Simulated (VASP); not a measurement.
# CoSi2 (fluorite type) (Fm-3m) in VASP: a series of runs

Runs on CoSi2 (fluorite type). Level: r2SCAN. Tasks: single point.

Program: VASP 6.6.1. These are calculated values, not measurements. Logs are shortened: lines on timing, memory, paths and dates and some standing lists are left out, and cuts for length are marked.

## (1) The cell of the first run

It takes space group Fm-3m (No. 225, cubic). The conventional cell has a = 5.206 Å, b = 5.206 Å, c = 5.206 Å, α = 90.00°, β = 90.00°, γ = 90.00°. Co (site symmetry m-3m) has 8 Si at 2.25 Å within 3.0 Å. Si (site symmetry -43m) has 4 Co at 2.25 Å and 6 Si at 2.60 Å within 3.0 Å.

## (2) Single point, r2SCAN (11.76 Å³/atom)

File POSCAR:

```
CoSi2
1.0
    0.0000000000      2.6029600507      2.6029600507
    2.6029600507      0.0000000000      2.6029600507
    2.6029600507      2.6029600507      0.0000000000
Co Si
1 2
Direct
    0.0000000000      0.0000000000      0.0000000000
    0.2500000000      0.2500000000      0.2500000000
    0.7500000000      0.7500000000      0.7500000000
```

File INCAR.step1:

```
SYSTEM = CoSi2
PREC     = Accurate       ! precision mode
ENCUT    = 520            ! plane-wave cutoff, eV
ISMEAR   = -1             ! smearing method
SIGMA    = 0.05           ! smearing width, eV
LREAL    = .False.        ! projectors in reciprocal space
LASPH    = .True.         ! aspherical terms in the spheres
NELM     = 60             ! most SCF steps
NBANDS   = 16             ! bands
GGA      = PE             ! functional
ALGO     = Normal         ! electronic algorithm
EDIFF    = 1E-4           ! SCF threshold, eV
LWAVE    = .True.         ! write WAVECAR
LCHARG   = .False.        ! write CHGCAR
```

File INCAR.step2:

```
SYSTEM = CoSi2
PREC     = Accurate       ! precision mode
ENCUT    = 520            ! plane-wave cutoff, eV
EDIFF    = 1E-6           ! SCF threshold, eV
ISMEAR   = -1             ! smearing method
SIGMA    = 0.05           ! smearing width, eV
LREAL    = .False.        ! projectors in reciprocal space
LASPH    = .True.         ! aspherical terms in the spheres
NELM     = 60             ! most SCF steps
ALGO     = Normal         ! electronic algorithm
ISIF     = 2              ! what is computed and relaxed
LWAVE    = .False.        ! write WAVECAR
LCHARG   = .False.        ! write CHGCAR
METAGGA  = R2SCAN         ! meta-GGA
LMIXTAU  = .True.       
NBANDS   = 16             ! bands
ISTART   = 1
```

File KPOINTS:

```
regular mesh
0
Gamma
  11 11 11
  0 0 0
```

Potentials or basis: VASP PAW PBE potentials, release 64 (Co, Si).

Started as:

```console
cat potpaw_PBE.64/Co/POTCAR potpaw_PBE.64/Si/POTCAR > POTCAR
cp INCAR.step1 INCAR
mpirun -np 1 vasp_std > vasp.out
cp INCAR.step2 INCAR
mpirun -np 1 vasp_std > vasp.out
```

OUTCAR:

```text
SYSTEM = CoSi2
   PREC = Accurate
   ENCUT = 520
   EDIFF = 1E-6
   ISMEAR = -1
   LREAL = .False.
   LASPH = .True.
   NELM = 60
   ISIF = 2
   METAGGA = R2SCAN
   ISTART = 1

 ion  position               nearest neighbor table
   1  0.000  0.000  0.000-   3 2.25   3 2.25   3 2.25   2 2.25   3 2.25   2 2.25   2 2.25   2 2.25

   2  0.250  0.250  0.250-   1 2.25   1 2.25   1 2.25   1 2.25   3 2.60   3 2.60   3 2.60   3 2.60
                             3 2.60   3 2.60
   3  0.750  0.750  0.750-   1 2.25   1 2.25   1 2.25   1 2.25   2 2.60   2 2.60   2 2.60   2 2.60
                             2 2.60   2 2.60

  LATTYP: Found a face centered cubic cell.
 ALAT       =     5.2059201014

  Lattice vectors:

 A1 = (   0.0000000000,   2.6029600507,   2.6029600507)
 A2 = (   2.6029600507,   0.0000000000,   2.6029600507)
 A3 = (   2.6029600507,   2.6029600507,   0.0000000000)

Analysis of symmetry for initial positions (statically):
=====================================================================
 Subroutine PRICEL returns:
 Original cell was already a primitive cell.

 Routine SETGRP: Setting up the symmetry group for a
 face centered cubic supercell.

 Subroutine GETGRP returns: Found 48 space group operations
 (whereof 48 operations were pure point group operations)
 out of a pool of 48 trial point group operations.

The static configuration has the point symmetry O_h .

Analysis of symmetry for dynamics (positions and initial velocities):
=====================================================================
 Subroutine PRICEL returns:
 Original cell was already a primitive cell.

 Routine SETGRP: Setting up the symmetry group for a
 face centered cubic supercell.

 Subroutine GETGRP returns: Found 48 space group operations
 (whereof 48 operations were pure point group operations)
 out of a pool of 48 trial point group operations.

The dynamic configuration has the point symmetry O_h .

 Subroutine INISYM returns: Found 48 space group operations
 (whereof 48 operations are pure point group operations),
 and found     1 'primitive' translations

----------------------------------------------------------------------------------------

                                     Primitive cell

  volume of cell :      35.2722

  direct lattice vectors                    reciprocal lattice vectors
     0.000000000  2.602960051  2.602960051    -0.192089003  0.192089003  0.192089003
     2.602960051  0.000000000  2.602960051     0.192089003 -0.192089003  0.192089003
     2.602960051  2.602960051  0.000000000     0.192089003  0.192089003 -0.192089003

  length of vectors
     3.681141406  3.681141406  3.681141406     0.332707912  0.332707912  0.332707912

  position of ions in fractional coordinates (direct lattice)
     0.000000000  0.000000000  0.000000000
     0.250000000  0.250000000  0.250000000
     0.750000000  0.750000000  0.750000000

  ion indices of the primitive-cell ions
   primitive index   ion index
                 1           1
                 2           2
                 3           3

----------------------------------------------------------------------------------------

 KPOINTS: regular mesh

Automatic generation of k-mesh.
 Grid dimensions read from file:
 generate k-points for:   11   11   11

 Generating k-lattice:

  Cartesian coordinates                     Fractional coordinates (reciprocal lattice)
    -0.017462637  0.017462637  0.017462637     0.090909091  0.000000000  0.000000000
     0.017462637 -0.017462637  0.017462637     0.000000000  0.090909091  0.000000000
     0.017462637  0.017462637 -0.017462637     0.000000000  0.000000000  0.090909091

  Length of vectors
     0.030246174  0.030246174  0.030246174

  Shift w.r.t. Gamma in fractional coordinates (k-lattice)
     0.000000000  0.000000000  0.000000000

 Subroutine IBZKPT returns following result:
 ===========================================

 Found     56 irreducible k-points:

 Following reciprocal coordinates:
            Coordinates               Weight
  0.000000  0.000000  0.000000      1.000000
  0.090909  0.000000  0.000000      8.000000
  0.181818  0.000000  0.000000      8.000000
  0.272727  0.000000  0.000000      8.000000
  0.363636  0.000000  0.000000      8.000000
  0.454545  0.000000  0.000000      8.000000
[... 16 lines left out ...]
 -0.272727  0.181818  0.000000     24.000000
 -0.181818  0.181818  0.000000     12.000000
 [... further k-points ...]
   k-points           NKPTS =     56   k-points in BZ     NKDIM =     56   number of bands    NBANDS=     16
   number of dos      NEDOS =    301   number of ions     NIONS =      3
   total plane-waves  NPLWV =  21952
   dimension x,y,z NGX =    28 NGY =   28 NGZ =   28
   dimension x,y,z NGXF=    56 NGYF=   56 NGZF=   56
   ions per type =               1   2
   NGX,Y,Z   is equivalent  to a cutoff of  12.65, 12.65, 12.65 a.u.
   NGXF,Y,Z  is equivalent  to a cutoff of  25.29, 25.29, 25.29 a.u.
 SYSTEM =  CoSi2
   PREC   = accura    normal or accurate (medium, high low for compatibility)
   ISTART =      1    job   : 0-new  1-cont  2-samecut
   ICHARG =      0    charge: 1-file 2-atom 10-const
   ISPIN  =      1    spin polarized calculation?
   LNONCOLLINEAR =      F non collinear calculations
   LSORBIT =      F    spin-orbit coupling
   LASPH  =      T    aspherical Exc in radial PAW
   ENCUT  =  520.0 eV  38.22 Ry    6.18 a.u.   6.84  6.84  6.84*2*pi/ulx,y,z
   NELM   =     60;   NELMIN=  2; NELMDL=  0     # of ELM steps
   EDIFF  = 0.1E-05   stopping-criterion for ELM
   LREAL  =      F    real-space projection
[... 7 lines left out ...]
   TEBEG  =    0.0;   TEEND  =   0.0 temperature during run
   PSTRESS=    0.0 pullay stress
   NELECT =      17.0000    total number of electrons
   NUPDOWN=      -1.0000    fix difference up-down
   EMIN   =  10.00;   EMAX   =-10.00  energy-range for DOS
   EFERMI =   0.00;   METHOD = LEGACY
   ISMEAR =    -1;   SIGMA  =   0.05  broadening in eV -4-tet -1-fermi 0-gaus
   EFERMI_NEDOS =   21; number of points for ismear=-14 and -15
   IALGO  =     38    algorithm
   IMIX   =      4    mixing-type and parameters
     AMIX     =   0.40;   BMIX     =  1.00
     AMIX_MAG =   1.60;   BMIX_MAG =  1.00
  volume/ion in A,a.u.               =      11.76        79.34
  Fermi-wavevector in a.u.,A,eV,Ry     =   1.283552  2.425563 22.415694  1.647507
  Thomas-Fermi vector in A             =   2.415799
   LORBIT       =      0    0 simple, 1 ext, 2 COOP (PROOUT), +10 PAW based schemes
   METAGGA = R2SCAN    functional components
   LHFCALC =     F    Hartree Fock is set to
   AEXX    =    0.0000 exact exchange contribution
   IVDW    =     0    specifies the selected vdW correction
   LEPSILON=     F    determine dielectric tensor
   LRPA    =     F    only Hartree local field effects (RPA)
 non-spin polarized calculation
  energy-cutoff  :      520.00
  volume of cell :       35.27
 maximum number of plane-waves:       963
   NGX = 13   NGY = 13   NGZ = 13

 number of electron      17.0000001 magnetization

 Free energy of the ion-electron system (eV)
  ---------------------------------------------------
  ext. energy  EPLUGINS =         0.00000000
  ---------------------------------------------------
  free energy    TOTEN  =       -31.92181848 eV

  energy without entropy =      -31.91530728  energy(sigma->0) =      -31.91856288

 E-fermi :  11.1909     XC(G=0): -12.9727

 val. band max:       11.1291271100   @ k =  -0.2727   0.2727   0.0000
 cond. band min:      11.2092062120   @ k =   0.1818   0.0000   0.0000
 fundamental gap:      0.0800791020
 Fermi energy:        11.1908866164

 k-point     1 :       0.0000    0.0000    0.0000
  band No.  band energies     occupation
      1      -3.2978      2.00000
      2       6.5182      2.00000
      3       6.5182      2.00000
      4       6.5182      2.00000
      5       8.8669      2.00000
      6       8.8669      2.00000
[... 8 lines left out ...]
     15      17.7501      0.00000
     16      17.7501      0.00000

 k-point     2 :       0.0909    0.0000    0.0000
  band No.  band energies     occupation
      1      -3.1567      2.00000
      2       6.2324      2.00000
      3       6.5689      2.00000
      4       6.5689      2.00000
      5       8.8250      2.00000
      6       8.8250      2.00000
[... 8 lines left out ...]
     15      17.1811      0.00000
     16      17.5285      0.00000

 k-point     3 :       0.1818    0.0000    0.0000
  band No.  band energies     occupation
      1      -2.7369      2.00000
      2       5.4379      2.00000
      3       6.7040      2.00000
      4       6.7040      2.00000
      5       8.7429      2.00000
      6       8.7429      2.00000
[... 8 lines left out ...]
     15      17.4696      0.00000
     16      18.6478      0.00000

 k-point     4 :       0.2727    0.0000    0.0000
  band No.  band energies     occupation
      1      -2.0489      2.00000
      2       4.2648      2.00000
      3       6.8686      2.00000
      4       6.8686      2.00000
      5       8.7306      2.00000
      6       8.7306      2.00000
[... 8 lines left out ...]
     15      18.8724      0.00000
     16      20.1908      0.00000

 k-point     5 :       0.3636    0.0000    0.0000
  band No.  band energies     occupation
      1      -1.1143      2.00000
      2       2.8816      2.00000
      3       6.9867      2.00000
      4       6.9867      2.00000
      5       8.8977      2.00000
      6       8.8977      2.00000
[... 8 lines left out ...]
     15      20.5185      0.00000
     16      21.7810      0.00000

 k-point     6 :       0.4545    0.0000    0.0000
  band No.  band energies     occupation
      1       0.0053      2.00000
      2       1.4955      2.00000
      3       7.0320      2.00000
      4       7.0320      2.00000
      5       8.8070      2.00000
      6       9.1927      2.00000
[... 8 lines left out ...]
     15      22.1692      0.00000
     16      23.4222      0.00000
[... 267 lines left out ...]
 k-point    21 :      -0.4545    0.1818    0.0000
  band No.  band energies     occupation
      1       0.8171      2.00000
      2       1.4938      2.00000
      3       6.0680      2.00000
      4       7.1364      2.00000
      5       7.6894      2.00000
      6       8.9703      2.00000
[... 8 lines left out ...]
     15      22.1025      0.00000
     16      22.9088      0.00000

 k-point    22 :      -0.3636    0.1818    0.0000
  band No.  band energies     occupation
      1       0.0874      2.00000
      2       2.2778      2.00000
      3       5.8498      2.00000
      4       7.3485      2.00000
      5       8.0614      2.00000
      6       8.4510      2.00000
[... 8 lines left out ...]
     15      20.9359      0.00000
     16      21.7114      0.00000

 k-point    23 :      -0.2727    0.1818    0.0000
  band No.  band energies     occupation
      1      -0.9741      2.00000
      2       3.5243      2.00000
      3       5.8488      2.00000
      4       7.4765      2.00000
      5       8.0803      2.00000
      6       8.7043      2.00000
[... 8 lines left out ...]
     15      19.6246      0.00000
     16      22.7381      0.00000

 k-point    24 :      -0.1818    0.1818    0.0000
  band No.  band energies     occupation
      1      -1.8199      2.00000
      2       4.4804      2.00000
      3       6.1173      2.00000
      4       7.2467      2.00000
      5       8.1795      2.00000
      6       9.0446      2.00000
[... 8 lines left out ...]
     15      19.3871      0.00000
     16      22.0498      0.00000

 [... further k-points ...]

------------------------ aborting loop because EDIFF is reached ----------------------------------------

  FORCE on cell =-STRESS in cart. coord.  units (eV):
  Direction    XX          YY          ZZ          XY          YZ          ZX
  --------------------------------------------------------------------------------------
  -------------------------------------------------------------------------------------
  Total        3.0832015      3.0832015      3.0832015     -0.0000000     -0.0000000      0.0000000
  in kB      140.0489917    140.0489917    140.0489917     -0.0000000     -0.0000000      0.0000000
  external PRESSURE =     140.0489917 kB  Pullay stress =       0.0000000 kB

 VOLUME and BASIS-vectors are now :
 -----------------------------------------------------------------------------
  energy-cutoff  :      520.00
  volume of cell :       35.27
      direct lattice vectors                 reciprocal lattice vectors
     0.000000000  2.602960051  2.602960051    -0.192089003  0.192089003  0.192089003
     2.602960051  0.000000000  2.602960051     0.192089003 -0.192089003  0.192089003
     2.602960051  2.602960051  0.000000000     0.192089003  0.192089003 -0.192089003

 POSITION                                       TOTAL-FORCE (eV/Angst)
 -----------------------------------------------------------------------------------
      0.00000      0.00000      0.00000         0.000000     -0.000000      0.000000
      1.30148      1.30148      1.30148         0.000000      0.000000     -0.000000
      3.90444      3.90444      3.90444        -0.000000     -0.000000      0.000000
 -----------------------------------------------------------------------------------
    total drift:                               -0.000000     -0.000000      0.000000

  FREE ENERGIE OF THE ION-ELECTRON SYSTEM (eV)
  ---------------------------------------------------
  free  energy   TOTEN  =       -31.9218184752 eV

  energy  without entropy=      -31.9153072769  energy(sigma->0) =      -31.91856288
```

Wall time 3.4 min (1 thread of Intel Xeon 8259CL, shared host); peak memory 0.18 GiB.

What came out:

```yaml
Free_energy: -31.9218 eV
Pressure: 14.0 GPa
Band_gap_on_the_k_mesh: zero (an odd number of electrons rules out a gap without spin polarisation)
```

Caveat: the cell stands under pressure; the PAW data sets were made with another functional, which shifts forces and pressure a little; the run has no spin polarisation.

## (3) Single point, r2SCAN

This run uses another cell than the first one, of 12.51 Å³/atom.

File POSCAR:

```
CoSi2
1.0
    0.0000000000      2.6572039227      2.6572039227
    2.6572039227      0.0000000000      2.6572039227
    2.6572039227      2.6572039227      0.0000000000
Co Si
1 2
Direct
    0.0000000000      0.0000000000      0.0000000000
    0.2500000000      0.2500000000      0.2500000000
    0.7500000000      0.7500000000      0.7500000000
```

File INCAR.step1:

```
ALGO = Normal
EDIFF = 1E-4
ENCUT = 520
GGA = PE
ISMEAR = -1
LASPH = T
LCHARG = F
LREAL = F
LWAVE = T
NBANDS = 16
NELM = 100
PREC = Accurate
SIGMA = 0.05
```

File INCAR.step2:

```
ALGO = Normal
EDIFF = 1E-6
ENCUT = 520
ISIF = 2
ISMEAR = -1
ISTART = 1
LASPH = T
LCHARG = F
LMIXTAU = T
LREAL = F
LWAVE = F
METAGGA = R2SCAN
NBANDS = 16
NELM = 100
PREC = Accurate
SIGMA = 0.05
```

File KPOINTS:

```
k-points
0
Gamma
  11 11 11
```

Potentials or basis: VASP PAW PBE potentials, release 64 (Co, Si).

Started as:

```console
cat potpaw_PBE.64/Co/POTCAR potpaw_PBE.64/Si/POTCAR > POTCAR
cp INCAR.step1 INCAR
mpirun -np 1 vasp_std > vasp.out
cp INCAR.step2 INCAR
mpirun -np 1 vasp_std > vasp.out
```

Run time: 3.3 min. Hardware: 1 thread of Intel Xeon 8259CL, shared host; peak memory 0.18 GiB.

The run converged. Its results:

- Free energy: -32.0141 eV
- Pressure: -0.1 GPa
- Band gap on the k mesh: zero (an odd number of electrons rules out a gap without spin polarisation)

Levels at points of the mesh, in eV from the Fermi level:
| k point | band 7 | band 8 | band 9 | band 10 | band 11 | band 12 |
| --- | --- | --- | --- | --- | --- | --- |
| (0.00, 0.00, 0.00) | 1.50 | 3.60 | 3.60 | 3.60 | 3.72 | 3.72 |

Caveat: the PAW data sets were made with another functional, which shifts forces and pressure a little; the run has no spin polarisation. Spin polarisation is off, so any magnetic state and its effect on volume and gap are missing.

The gap in the log of VASP goes by the Fermi energy; the results here count the filled bands.